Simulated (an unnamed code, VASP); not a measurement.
One calculation of Ti2W, two programs

File INCAR:

```
PREC = Accurate
ENCUT = 550
EDIFF = 1E-6
ISMEAR = 0
SIGMA = 0.1
LREAL = F
LASPH = T
NELM = 300
ALGO = All
ISIF = 2
LWAVE = F
LCHARG = F
GGA = PE
NBANDS = 47
GGA_COMPAT = F
ISEARCH = 1
KPAR = 4
```

Contents of KPOINTS:

```
Automatic mesh
0
Gamma
  6 6 4
```

Contents of POSCAR:

```
Ti2W
1.0
    3.7950092539      0.0000000000      0.0000000000
    0.0000000000      3.7950092539      0.0000000000
    0.0000000000      0.0000000000      5.7904312038
Ti W
4 2
Direct
    0.0000000000      0.0000000000      0.0000000000
    0.5000000000      0.5000000000      0.0000000000
    0.0000000000      0.5000000000      0.2700000000
    0.5000000000      0.0000000000      0.7300000000
    0.0000000000      0.5000000000      0.7000000000
    0.5000000000      0.0000000000      0.3000000000
```

Input for the unnamed code:

```yaml
crystal:
  lattice:
    - [3.7950092539, 0.0, 0.0]
    - [0.0, 3.7950092539, 0.0]
    - [0.0, 0.0, 5.7904312038]
  atoms:
    - { symbol: Ti, position: [0.0, 0.0, 0.0] }
    - { symbol: Ti, position: [0.5, 0.5, 0.0] }
    - { symbol: Ti, position: [0.0, 0.5, 0.27] }
    - { symbol: Ti, position: [0.5, 0.0, 0.73] }
    - { symbol: W, position: [0.0, 0.5, 0.7] }
    - { symbol: W, position: [0.5, 0.0, 0.3] }
basis:
  ecutwfc: 420
kpoints:
  mp_grid: { grid: [6, 6, 4] }
hamiltonian:
  xc: pbe
scf:
  occupations: { method: gaussian, width: 0.1 }
  lower_state_search: "off"
output:
  forces: true
  stress: true
  eigenvalues: true
```

Alike in both runs: task single point; functional PBE; k mesh 6 × 6 × 4; occupations gaussian, width 0.1 eV; no spin polarisation.

```csv
,VASP,unnamed code
version,VASP 6.6.1,unnamed code
potentials or method,"VASP PAW PBE potentials, release 64 (Ti_sv, W_sv)","scalar-relativistic, plane waves, PAW"
plane-wave cutoff (eV),550,420
valence electrons in the cell,76,76
```

The unnamed code gave:

```
gap on the k mesh at the Fermi level (eV) : none
rms of the force components (eV/Å)        : 1.023
```

Q: What did VASP give for the same quantities?

A: gap on the k mesh at the Fermi level (eV): none; rms of the force components (eV/Å): 1.005.

Atom by atom the forces differ by 0.018 eV/Å (rms over components). A gap of «none» marks a metal or a gap that the smearing closes. With one functional, cell and mesh, what is left measures potentials, basis and numerics.

Spin-orbit coupling is off throughout.

How long it took:

- unnamed code: 5.9 s of wall time on 1 thread of an Arm Neoverse V2, started by `dft run input.yaml --threads 1 --pin off --max-ram 2560MiB --backend cpu --events-out ev --progress --plain --runs-dir out`.

Each run was timed once on a host shared with other jobs, which can slow it. A time includes anything else that the run computed. The unnamed code was a development build.
